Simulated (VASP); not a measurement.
# W3O10 (Fmm2) in VASP: single point with PBE

Aim: the single point of W3O10 with PBE.

All numbers are computed with VASP 6.6.1; they aren't measurements. Logs are shortened: lines on timing, memory, paths and dates and some standing lists are left out, and cuts for length are marked.

**1. The cell of the first run**

Symmetry: Fmm2, No. 42, orthorhombic system. Conventional cell: a = 7.381 Å, b = 12.703 Å, c = 7.959 Å, α = 90.00°, β = 90.00°, γ = 90.00°. Within 2.3 Å of W (site symmetry 2) lie 6 O at 1.76 to 2.22 Å. Within 2.3 Å of W (site symmetry mm2) lie 6 O at 1.71 to 2.25 Å. O (site symmetry m) has 2 W at 1.91 Å within 2.5 Å. Within 2.5 Å of O (site symmetry 1) lie 2 W at 1.91 to 1.93 Å. Within 2.3 Å of O (site symmetry 2) lie 2 W at 1.76 to 2.22 Å. O (site symmetry mm2) has 1 W at 2.25 Å and 4 O at 2.66 Å within 3.0 Å. Within 2.3 Å of O (site symmetry mm2) lie 1 W at 1.71 Å.

**2. Single point, PBE, collinear spin**

The input, INCAR:

```
PREC     = Accurate       # precision mode
ENCUT    = 520            # plane-wave cutoff, eV
EDIFF    = 1E-6           # SCF threshold, eV
ISMEAR   = 0              # smearing method
SIGMA    = 0.1            # smearing width, eV
LREAL    = F              # projectors in reciprocal space
LASPH    = T              # aspherical terms in the spheres
NELM     = 150            # most SCF steps
ALGO     = Normal         # electronic algorithm
ISIF     = 2              # what is computed and relaxed
LWAVE    = F              # write WAVECAR
LCHARG   = F              # write CHGCAR
ISPIN    = 2              # spin polarisation
MAGMOM   = 0 0 0 0 0 0 0 0 0 0 0 1.62 0 # initial moments
LORBIT   = 11             # projections on sites
LMAXMIX  = 4              # l up to which the mixer works
GGA      = PE             # functional
NBANDS   = 67             # bands
```

The input, KPOINTS:

```
regular mesh
0
Gamma
  4 4 4
```

The input, POSCAR:

```
W3O10
1.0
    0.0000000000      6.3512864100      3.9796164869
    3.6902710751      0.0000000000      3.9796164869
    3.6902710751      6.3512864100      0.0000000000
W O
3 10
Direct
    0.0320608951      0.0320608951      0.4679391049
    0.5320608951      0.5320608951      0.9679391049
    0.9472451355      0.9472451355      0.0527548645
    0.7179390974      0.2905840358      0.7094159642
    0.2905840358      0.7179390974      0.2820609026
    0.0659454775      0.9248564681      0.7196495474
    0.9248564681      0.0659454775      0.2895485069
    0.7104514931      0.2803504526      0.0751435319
    0.2803504526      0.7104514931      0.9340545225
    0.2533097450      0.2533097450      0.2466902550
    0.7533097450      0.7533097450      0.7466902550
    0.2299609953      0.2299609953      0.7700390047
    0.7319255645      0.7319255645      0.2680744355
```

Potentials or basis: VASP PAW PBE potentials, release 64 (W_sv, O).

Launch:

```
$ cat potpaw_PBE.64/W_sv/POTCAR potpaw_PBE.64/O/POTCAR > POTCAR
$ mpirun -np 1 vasp_std > vasp.out
```

OUTCAR:

```text
PREC = Accurate
   ENCUT = 520
   EDIFF = 1E-6
   ISMEAR = 0
   LREAL = F
   LASPH = T
   NELM = 150
   ISIF = 2
   ISPIN = 2
   LORBIT = 11
   GGA = PE

 ion  position               nearest neighbor table
   1  0.032  0.032  0.468-  10 1.76   6 1.91   7 1.91   5 1.91   4 1.91  11 2.22
   2  0.532  0.532  0.968-  11 1.76   9 1.91   8 1.91   5 1.91   4 1.91  10 2.22
   3  0.947  0.947  0.053-  13 1.71   7 1.93   8 1.93   9 1.93   6 1.93  12 2.25
   4  0.718  0.291  0.709-   1 1.91   2 1.91
   5  0.291  0.718  0.282-   1 1.91   2 1.91
   6  0.066  0.925  0.720-   1 1.91   3 1.93
   7  0.925  0.066  0.290-   1 1.91   3 1.93
   8  0.710  0.280  0.075-   2 1.91   3 1.93
   9  0.280  0.710  0.934-   2 1.91   3 1.93
  10  0.253  0.253  0.247-   1 1.76   2 2.22
  11  0.753  0.753  0.747-   2 1.76   1 2.22
  12  0.230  0.230  0.770-   3 2.25
  13  0.732  0.732  0.268-   3 1.71

  LATTYP: Found a face centered orthorhombic cell.
 ALAT       =     7.3805421502
 B/A-ratio  =     1.0784076307
 C/A-ratio  =     1.7210893944

  Lattice vectors:

 A1 = (   0.0000000000,   6.3512864100,  -3.9796164869)
 A2 = (   3.6902710751,   6.3512864100,   0.0000000000)
 A3 = (   3.6902710751,   0.0000000000,  -3.9796164869)

Analysis of symmetry for initial positions (statically):
=====================================================================
 Subroutine PRICEL returns:
 Original cell was already a primitive cell.

 Routine SETGRP: Setting up the symmetry group for a
 face centered orthorhombic supercell.

 Subroutine GETGRP returns: Found  4 space group operations
 (whereof  4 operations were pure point group operations)
 out of a pool of  8 trial point group operations.

The static configuration has the point symmetry C_2v.

Analysis of symmetry for dynamics (positions and initial velocities):
=====================================================================
 Subroutine PRICEL returns:
 Original cell was already a primitive cell.

 Routine SETGRP: Setting up the symmetry group for a
 face centered orthorhombic supercell.

 Subroutine GETGRP returns: Found  4 space group operations
 (whereof  4 operations were pure point group operations)
 out of a pool of  8 trial point group operations.

The dynamic configuration has the point symmetry C_2v.

Analysis of structural, dynamic, and magnetic symmetry:
[... 183 lines left out ...]
 k-point     1 :       0.0000    0.0000    0.0000
  band No.  band energies     occupation
      1     -73.8503      1.00000
      2     -73.8488      1.00000
      3     -73.4068      1.00000
      4     -38.1830      1.00000
      5     -38.1453      1.00000
      6     -38.0873      1.00000
[... 1177 lines left out ...]
     62       6.6442      0.00000
     63       8.3389      0.00000
 Fermi energy:         0.8027466242

 spin component 2

 k-point     1 :       0.0000    0.0000    0.0000
  band No.  band energies     occupation
      1     -73.8545      1.00000
      2     -73.8530      1.00000
      3     -73.4181      1.00000
      4     -38.1873      1.00000
      5     -38.1498      1.00000
      6     -38.0926      1.00000
[... 1177 lines left out ...]
     62       6.6567      0.00000
     63       8.3450      0.00000
 [bands above 63 left out]

------------------------ aborting loop because EDIFF is reached ----------------------------------------

  FORCE on cell =-STRESS in cart. coord.  units (eV):
  Direction    XX          YY          ZZ          XY          YZ          ZX
  --------------------------------------------------------------------------------------
  -------------------------------------------------------------------------------------
  Total        1.4742094      1.5270344      2.7242842      0.0000000      0.0000000      0.0000000
  in kB       12.6613076     13.1149974     23.3976265      0.0000000      0.0000000      0.0000000
  external PRESSURE =      16.3913105 kB  Pullay stress =       0.0000000 kB

 VOLUME and BASIS-vectors are now :
 -----------------------------------------------------------------------------
  energy-cutoff  :      520.00
  volume of cell :      186.55
      direct lattice vectors                 reciprocal lattice vectors
     0.000000000  6.351286410  3.979616487    -0.135491402  0.078724209  0.125640247
     3.690271075  0.000000000  3.979616487     0.135491402 -0.078724209  0.125640247
     3.690271075  6.351286410  0.000000000     0.135491402  0.078724209 -0.125640247

 POSITION                                       TOTAL-FORCE (eV/Angst)
 -----------------------------------------------------------------------------------
      1.84514      3.17564      0.25518         0.000000      0.000000     -0.364994
      5.53541      9.52693      4.23480         0.000000      0.000000     -0.364994
      3.69027      6.35129      7.53934         0.000000      0.000000      0.480771
      3.69027      9.06554      4.01354         0.000000     -0.073527     -0.020575
      3.69027      3.63703      4.01354         0.000000      0.073527     -0.020575
      6.06867      4.98954      3.94301        -0.042956      0.053976      0.003685
      1.31187      7.71303      3.94301         0.042956     -0.053976      0.003685
      1.31187      4.98954      3.94301         0.042956      0.053976      0.003685
      6.06867      7.71303      3.94301        -0.042956     -0.053976      0.003685
      1.84514      3.17564      2.01615        -0.000000     -0.000000      0.419530
      5.53541      9.52693      5.99577         0.000000      0.000000      0.419530
      3.69027      6.35129      1.83031         0.000000      0.000000      0.026992
      3.69027      6.35129      5.82557         0.000000      0.000000     -0.590427
 -----------------------------------------------------------------------------------
    total drift:                               -0.000206      0.000064     -0.001082

  FREE ENERGIE OF THE ION-ELECTRON SYSTEM (eV)
  ---------------------------------------------------
  free  energy   TOTEN  =      -111.3459839252 eV

  energy  without entropy=     -111.3458244854  energy(sigma->0) =     -111.34590421

 total charge

# of ion       s       p       d       tot
------------------------------------------
    1        2.398   6.528   3.061  11.987
    2        2.398   6.528   3.061  11.987
    3        2.405   6.530   3.157  12.091
    4        1.572   3.499   0.000   5.071
    5        1.572   3.499   0.000   5.071
    6        1.572   3.486   0.000   5.058
    7        1.572   3.486   0.000   5.058
    8        1.572   3.486   0.000   5.058
    9        1.572   3.486   0.000   5.058
   10        1.580   3.468   0.000   5.048
   11        1.580   3.468   0.000   5.048
   12        1.620   3.020   0.000   4.640
   13        1.604   3.376   0.000   4.980
--------------------------------------------------
tot         23.015  53.860   9.280  86.155

 magnetization (x)

# of ion       s       p       d       tot
------------------------------------------
    1       -0.000  -0.000  -0.008  -0.009
    2       -0.000  -0.000  -0.008  -0.009
    3       -0.002  -0.007  -0.020  -0.029
    4        0.000   0.007   0.000   0.007
    5        0.000   0.007   0.000   0.007
    6        0.001   0.071   0.000   0.072
    7        0.001   0.071   0.000   0.072
    8        0.001   0.071   0.000   0.072
    9        0.001   0.071   0.000   0.072
   10        0.000   0.019   0.000   0.019
   11        0.000   0.019   0.000   0.019
   12        0.015   1.305   0.000   1.320
   13       -0.000   0.003   0.000   0.003
--------------------------------------------------
tot          0.019   1.636  -0.037   1.619
```

OSZICAR:

```text
N       E                     dE             d eps       ncg     rms          rms(c)
DAV:   1     0.109220463204E+04    0.10922E+04   -0.56596E+04  4984   0.154E+03
DAV:   2    -0.448925256664E+02   -0.11371E+04   -0.10948E+04  5600   0.456E+02
DAV:   3    -0.135963918240E+03   -0.91071E+02   -0.89697E+02  5458   0.135E+02
DAV:   4    -0.137869258035E+03   -0.19053E+01   -0.18998E+01  5760   0.210E+01
DAV:   5    -0.137897194566E+03   -0.27937E-01   -0.27918E-01  5677   0.261E+00    0.871E+01
DAV:   6    -0.114060675354E+03    0.23837E+02   -0.12234E+02  5459   0.580E+01    0.266E+01
DAV:   7    -0.113489153927E+03    0.57152E+00   -0.38394E+01  5867   0.311E+01    0.275E+01
DAV:   8    -0.111765467627E+03    0.17237E+01   -0.64225E+00  5487   0.102E+01    0.119E+01
DAV:   9    -0.111355059073E+03    0.41041E+00   -0.30990E+00  5461   0.828E+00    0.226E+00
DAV:  10    -0.111362112929E+03   -0.70539E-02   -0.34385E-01  5493   0.245E+00    0.140E+00
DAV:  11    -0.111348198103E+03    0.13915E-01   -0.84009E-02  5341   0.113E+00    0.499E-01
DAV:  12    -0.111346014559E+03    0.21835E-02   -0.15473E-02  5437   0.533E-01    0.241E-01
DAV:  13    -0.111345827971E+03    0.18659E-03   -0.19443E-03  5680   0.218E-01    0.920E-02
DAV:  14    -0.111345928915E+03   -0.10094E-03   -0.55816E-04  5496   0.107E-01    0.575E-02
DAV:  15    -0.111345957138E+03   -0.28223E-04   -0.71148E-05  5304   0.467E-02    0.293E-02
DAV:  16    -0.111345982152E+03   -0.25013E-04   -0.29924E-05  5145   0.255E-02    0.130E-02
DAV:  17    -0.111345983420E+03   -0.12681E-05   -0.95167E-06  5400   0.163E-02    0.394E-03
DAV:  18    -0.111345983925E+03   -0.50562E-06   -0.12470E-06  3485   0.602E-03
   1 F= -.11134598E+03 E0= -.11134590E+03  d E =-.159440E-03  mag=     1.9997
```

Run time: 18 min. Hardware: 1 thread of Oxide Virtual Turin-like, shared host; peak memory 0.59 GiB.

Results:

- Free energy: -111.3460 eV
- Pressure: 1.6 GPa
- Largest force: 0.590 eV/Å
- Band gap on the k mesh: 0.31 eV (least direct gap 0.41 eV)
- Net moment: 2.00 μB per cell
- Site moments: W -0.01, -0.03 (each value once); O +0.01, +0.07, +0.02, +1.32, +0.00 (each value once) μB
- Valence electrons inside the program's atomic spheres: W 11.99, 12.09 (each value once); O 5.07, 5.06, 5.05, 4.64, 4.98 (each value once)

Forces on the atoms (eV/Å):
```
W    0.000  0.000 -0.365
W    0.000  0.000 -0.365
W    0.000  0.000  0.481
O    0.000 -0.074 -0.021
O    0.000  0.074 -0.021
O   -0.043  0.054  0.004
O    0.043 -0.054  0.004
O    0.043  0.054  0.004
O   -0.043 -0.054  0.004
O    0.000  0.000  0.420
O    0.000  0.000  0.420
O    0.000  0.000  0.027
O    0.000  0.000 -0.590
```

Stress tensor (GPa, compression positive):
```
1.27 0.00 0.00
0.00 1.31 0.00
0.00 0.00 2.34
```

Levels at points of the mesh, in eV from the valence-band top:
Spin up:
```tsv
k point	band 49	band 50	band 51	band 52	band 53	band 54	band 55	band 56
(0.00, 0.00, 0.00)	-0.85	-0.80	-0.26	-0.02	2.66	2.83	2.85	3.13
(0.50, 0.00, 0.00)	-0.62	-0.60	-0.53	-0.38	2.93	3.43	3.61	3.83
(0.50, 0.50, 0.00)	-1.09	-0.86	-0.67	-0.18	2.82	2.83	2.88	4.03
(0.50, 0.00, 0.50)	-0.50	-0.50	-0.39	-0.04	2.70	2.92	3.33	3.93
(0.00, 0.50, 0.50)	-0.62	-0.53	-0.52	-0.43	2.94	3.59	3.63	4.21
```
Spin down:
```tsv
k point	band 47	band 48	band 49	band 50	band 51	band 52	band 53	band 54
(0.00, 0.00, 0.00)	-0.77	-0.35	-0.28	-0.05	0.39	0.68	2.67	2.85
(0.50, 0.00, 0.00)	-0.60	-0.47	-0.38	-0.34	0.48	0.63	2.94	3.48
(0.50, 0.50, 0.00)	-0.89	-0.59	-0.47	-0.26	0.31	0.69	2.83	2.84
(0.50, 0.00, 0.50)	-0.45	-0.35	-0.29	0.00	0.56	0.70	2.70	2.94
(0.00, 0.50, 0.50)	-0.77	-0.47	-0.35	-0.20	0.56	0.70	2.96	3.60
```

Caveat: spin-orbit coupling is left out, which moves the levels of the heavy elements.
